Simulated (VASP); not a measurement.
# MgS (I4/mmm) in VASP: a series of runs

MgS is run at these levels: LDA; tasks: single point, relaxation of the atoms.

Everything below comes from runs of VASP 6.6.1. Logs are shortened: lines on timing, memory, paths and dates and some standing lists are left out, and cuts for length are marked.

## 1. The cell of the first run

It takes space group I4/mmm (No. 139, tetragonal). Conventional cell: a = 3.591 Å, b = 3.591 Å, c = 5.157 Å, α = 90.00°, β = 90.00°, γ = 90.00°. Within 3.4 Å of Mg (site symmetry 4/mmm) lie 6 S at 2.54 to 2.58 Å. Within 3.4 Å of S (site symmetry 4/mmm) lie 6 Mg at 2.54 to 2.58 Å.

## 2. Single point, LDA

File INCAR:

```
ALGO = Normal
EDIFF = 1E-6
ENCUT = 600
GGA = CA
GGA_COMPAT = False
ISIF = 2
ISMEAR = 0
LASPH = True
LCHARG = False
LREAL = False
LWAVE = False
NBANDS = 11
NELM = 120
PREC = Accurate
SIGMA = 0.01
```

File KPOINTS:

```
k-points
0
Gamma
  6 6 6
```

File POSCAR:

```
MgS
1.0
    0.0000000000      2.5392929386      2.5785876537
    2.5392929386      0.0000000000      2.5785876537
    2.5392929386      2.5392929386      0.0000000000
Mg S
1 1
Direct
    0.0000000000      0.0000000000      0.0000000000
    0.5000000000      0.5000000000      0.5000000000
```

Potentials or basis: VASP PAW LDA potentials, release 64 (Mg, S).

Started as:

```
$ cat potpaw_LDA.64/Mg/POTCAR potpaw_LDA.64/S/POTCAR > POTCAR
$ mpirun -np 1 vasp_std > vasp.out
```

OUTCAR:

```text
EDIFF = 1E-6
   ENCUT = 600
   GGA = CA
   ISIF = 2
   ISMEAR = 0
   LASPH = True
   LREAL = False
   NELM = 120
   PREC = Accurate

 ion  position               nearest neighbor table
   1  0.000  0.000  0.000-   2 2.54   2 2.54   2 2.54   2 2.54   2 2.58   2 2.58
   2  0.500  0.500  0.500-   1 2.54   1 2.54   1 2.54   1 2.54   1 2.58   1 2.58

  LATTYP: Found a body centered tetragonal cell.
 ALAT       =     3.5911025126
 C/A-ratio  =     1.4360980477

  Lattice vectors:

 A1 = (  -2.5392929386,   0.0000000000,   2.5785876537)
 A2 = (   2.5392929386,   0.0000000000,   2.5785876537)
 A3 = (   0.0000000000,   2.5392929386,  -2.5785876537)

Analysis of symmetry for initial positions (statically):
=====================================================================
 Subroutine PRICEL returns:
 Original cell was already a primitive cell.

 Routine SETGRP: Setting up the symmetry group for a
 body centered tetragonal supercell.

 Subroutine GETGRP returns: Found 16 space group operations
 (whereof 16 operations were pure point group operations)
 out of a pool of 16 trial point group operations.

The static configuration has the point symmetry D_4h.

Analysis of symmetry for dynamics (positions and initial velocities):
=====================================================================
 Subroutine PRICEL returns:
 Original cell was already a primitive cell.

 Routine SETGRP: Setting up the symmetry group for a
 body centered tetragonal supercell.

 Subroutine GETGRP returns: Found 16 space group operations
 (whereof 16 operations were pure point group operations)
 out of a pool of 16 trial point group operations.

The dynamic configuration has the point symmetry D_4h.

 Subroutine INISYM returns: Found 16 space group operations
 (whereof 16 operations are pure point group operations),
 and found     1 'primitive' translations

----------------------------------------------------------------------------------------

                                     Primitive cell

  volume of cell :      33.2535

  direct lattice vectors                    reciprocal lattice vectors
     0.000000000  2.539292939  2.578587654    -0.196905206  0.196905206  0.193904597
     2.539292939  0.000000000  2.578587654     0.196905206 -0.196905206  0.193904597
     2.539292939  2.539292939  0.000000000     0.196905206  0.196905206 -0.193904597

  length of vectors
     3.618994738  3.618994738  3.591102513     0.339326264  0.339326264  0.339326264

  position of ions in fractional coordinates (direct lattice)
     0.000000000  0.000000000  0.000000000
     0.500000000  0.500000000  0.500000000

  ion indices of the primitive-cell ions
   primitive index   ion index
                 1           1
                 2           2

----------------------------------------------------------------------------------------

 KPOINTS: k-points

Automatic generation of k-mesh.
 Grid dimensions read from file:
 generate k-points for:    6    6    6

 Generating k-lattice:

  Cartesian coordinates                     Fractional coordinates (reciprocal lattice)
    -0.032817534  0.032817534  0.032317433     0.166666667  0.000000000  0.000000000
     0.032817534 -0.032817534  0.032317433     0.000000000  0.166666667  0.000000000
     0.032817534  0.032817534 -0.032317433    -0.000000000 -0.000000000  0.166666667

  Length of vectors
     0.056554377  0.056554377  0.056554377

  Shift w.r.t. Gamma in fractional coordinates (k-lattice)
     0.000000000  0.000000000  0.000000000

 Subroutine IBZKPT returns following result:
 ===========================================

 Found     30 irreducible k-points:

 Following reciprocal coordinates:
            Coordinates               Weight
  0.000000  0.000000  0.000000      1.000000
  0.166667  0.000000  0.000000      8.000000
  0.333333  0.000000  0.000000      8.000000
  0.500000  0.000000  0.000000      4.000000
  0.166667  0.166667  0.000000      2.000000
  0.333333  0.166667  0.000000      8.000000
[... 16 lines left out ...]
  0.333333  0.000000  0.333333      4.000000
  0.500000  0.000000  0.333333     16.000000
 [... further k-points ...]
   k-points           NKPTS =     30   k-points in BZ     NKDIM =     30   number of bands    NBANDS=     11
   number of dos      NEDOS =    301   number of ions     NIONS =      2
   total plane-waves  NPLWV =  27000
   dimension x,y,z NGX =    30 NGY =   30 NGZ =   30
   dimension x,y,z NGXF=    60 NGYF=   60 NGZF=   60
   ions per type =               1   1
   NGX,Y,Z   is equivalent  to a cutoff of  13.78, 13.78, 13.89 a.u.
   NGXF,Y,Z  is equivalent  to a cutoff of  27.56, 27.56, 27.78 a.u.
 SYSTEM =  unknown system
   PREC   = accura    normal or accurate (medium, high low for compatibility)
   ISTART =      0    job   : 0-new  1-cont  2-samecut
   ICHARG =      2    charge: 1-file 2-atom 10-const
   ISPIN  =      1    spin polarized calculation?
   LNONCOLLINEAR =      F non collinear calculations
   LSORBIT =      F    spin-orbit coupling
   LASPH  =      T    aspherical Exc in radial PAW
   ENCUT  =  600.0 eV  44.10 Ry    6.64 a.u.   7.23  7.23  7.17*2*pi/ulx,y,z
   NELM   =    120;   NELMIN=  2; NELMDL= -5     # of ELM steps
   EDIFF  = 0.1E-05   stopping-criterion for ELM
   LREAL  =      F    real-space projection
   EDIFFG = 0.1E-04   stopping-criterion for IOM
   NSW    =      0    number of steps for IOM
   IBRION =     -1    ionic relax: 0-MD 1-quasi-New 2-CG
   NFREE  =      0    steps in history (QN), initial steepest desc. (CG)
   ISIF   =      2    stress and relaxation
   ISYM   =      2    0-nonsym 1-usesym 2-fastsym
   POTIM  = 0.5000    time-step for ionic-motion
   TEBEG  =    0.0;   TEEND  =   0.0 temperature during run
   PSTRESS=    0.0 pullay stress
   NELECT =       8.0000    total number of electrons
   NUPDOWN=      -1.0000    fix difference up-down
   EMIN   =  10.00;   EMAX   =-10.00  energy-range for DOS
   EFERMI =   0.00;   METHOD = LEGACY
   ISMEAR =     0;   SIGMA  =   0.01  broadening in eV -4-tet -1-fermi 0-gaus
   EFERMI_NEDOS =   21; number of points for ismear=-14 and -15
   IALGO  =     38    algorithm
   IMIX   =      4    mixing-type and parameters
     AMIX     =   0.40;   BMIX     =  1.00
     AMIX_MAG =   1.60;   BMIX_MAG =  1.00
  volume/ion in A,a.u.               =      16.63       112.20
  Fermi-wavevector in a.u.,A,eV,Ry     =   1.018183  1.924086 14.105102  1.036696
  Thomas-Fermi vector in A             =   2.151626
   LORBIT       =      0    0 simple, 1 ext, 2 COOP (PROOUT), +10 PAW based schemes
   GGA     = CA    functional components
   LHFCALC =     F    Hartree Fock is set to
   AEXX    =    0.0000 exact exchange contribution
   IVDW    =     0    specifies the selected vdW correction
   LEPSILON=     F    determine dielectric tensor
   LRPA    =     F    only Hartree local field effects (RPA)
 non-spin polarized calculation
 Gauss-broadening in eV      SIGMA  =   0.01
  energy-cutoff  :      600.00
  volume of cell :       33.25
 maximum number of plane-waves:      1123
 NGX is ok and might be reduce to    30

 number of electron       8.0000001 magnetization

 Free energy of the ion-electron system (eV)
  ---------------------------------------------------
  ext. energy  EPLUGINS =         0.00000000
  ---------------------------------------------------
  free energy    TOTEN  =        -9.58674639 eV

  energy without entropy =       -9.58674639  energy(sigma->0) =       -9.58674639

 E-fermi :   4.2432     XC(G=0): -10.2253

 val. band max:        4.1600952517   @ k =   0.0000   0.0000   0.0000
 cond. band min:       6.7648240999   @ k =   0.5000   0.0000   0.5000
 fundamental gap:      2.6047288482
 Fermi energy:         4.2431655312

 k-point     1 :       0.0000    0.0000    0.0000
  band No.  band energies     occupation
      1      -8.8667      2.00000
      2       4.0940      2.00000
      3       4.0940      2.00000
      4       4.1601      2.00000
      5       8.0738      0.00000
      6      11.7994      0.00000
      7      11.9648      0.00000
      8      11.9648      0.00000
      9      14.3256      0.00000
     10      14.5483      0.00000
     11      16.6019      0.00000

 k-point     2 :       0.1667    0.0000    0.0000
  band No.  band energies     occupation
      1      -8.5735      2.00000
      2       2.3790      2.00000
      3       3.9162      2.00000
      4       3.9320      2.00000
      5       9.1005      0.00000
      6      11.7367      0.00000
      7      12.1382      0.00000
      8      12.2982      0.00000
      9      13.6730      0.00000
     10      13.7817      0.00000
     11      16.6838      0.00000

 k-point     3 :       0.3333    0.0000    0.0000
  band No.  band energies     occupation
      1      -7.8531      2.00000
      2      -0.0126      2.00000
      3       3.5799      2.00000
      4       3.6111      2.00000
      5       8.8418      0.00000
      6      11.2716      0.00000
      7      11.4534      0.00000
      8      13.8027      0.00000
      9      15.6466      0.00000
     10      15.6539      0.00000
     11      15.7552      0.00000
[... 267 lines left out ...]
 k-point    23 :       0.3333    0.0000    0.3333
  band No.  band energies     occupation
      1      -7.5306      2.00000
      2       0.4560      2.00000
      3       2.5513      2.00000
      4       2.6787      2.00000
      5       7.9371      0.00000
      6       8.7529      0.00000
      7      14.1820      0.00000
      8      15.5279      0.00000
      9      15.7875      0.00000
     10      16.1359      0.00000
     11      21.2766      0.00000

 k-point    24 :       0.5000    0.0000    0.3333
  band No.  band energies     occupation
      1      -7.0648      2.00000
      2      -0.1307      2.00000
      3       1.5621      2.00000
      4       2.4966      2.00000
      5       7.6797      0.00000
      6       9.5452      0.00000
      7      14.3070      0.00000
      8      14.5178      0.00000
      9      17.2694      0.00000
     10      19.0166      0.00000
     11      20.3842      0.00000

 [... further k-points ...]

------------------------ aborting loop because EDIFF is reached ----------------------------------------

  FORCE on cell =-STRESS in cart. coord.  units (eV):
  Direction    XX          YY          ZZ          XY          YZ          ZX
  --------------------------------------------------------------------------------------
  -------------------------------------------------------------------------------------
  Total        0.2884016      0.2884016     -0.1191759      0.0000000      0.0000000      0.0000000
  in kB       13.8953884     13.8953884     -5.7419797      0.0000000      0.0000000      0.0000000
  external PRESSURE =       7.3495990 kB  Pullay stress =       0.0000000 kB

 VOLUME and BASIS-vectors are now :
 -----------------------------------------------------------------------------
  energy-cutoff  :      600.00
  volume of cell :       33.25
      direct lattice vectors                 reciprocal lattice vectors
     0.000000000  2.539292939  2.578587654    -0.196905206  0.196905206  0.193904597
     2.539292939  0.000000000  2.578587654     0.196905206 -0.196905206  0.193904597
     2.539292939  2.539292939  0.000000000     0.196905206  0.196905206 -0.193904597

 POSITION                                       TOTAL-FORCE (eV/Angst)
 -----------------------------------------------------------------------------------
      0.00000      0.00000      0.00000         0.000000      0.000000      0.000000
      2.53929      2.53929      2.57859         0.000000     -0.000000      0.000000
 -----------------------------------------------------------------------------------
    total drift:                               -0.000000     -0.000000      0.000000

  FREE ENERGIE OF THE ION-ELECTRON SYSTEM (eV)
  ---------------------------------------------------
  free  energy   TOTEN  =        -9.5867463850 eV

  energy  without entropy=       -9.5867463850  energy(sigma->0) =       -9.58674639
```

Run time: 27 s. Hardware: 1 thread of Intel Xeon (Emerald Rapids), shared host; peak memory 0.15 GiB.

What came out:

| Quantity | Value |
| --- | --- |
| Free energy | -9.5867 eV |
| Pressure | 0.7 GPa |
| Band gap on the k mesh | 2.60 eV (least direct gap 3.91 eV) |

Stress tensor (GPa, compression positive):
```
 1.39  0.00  0.00
 0.00  1.39  0.00
 0.00  0.00 -0.57
```

A k mesh can miss the band edges.

[end of part 1 of 2]
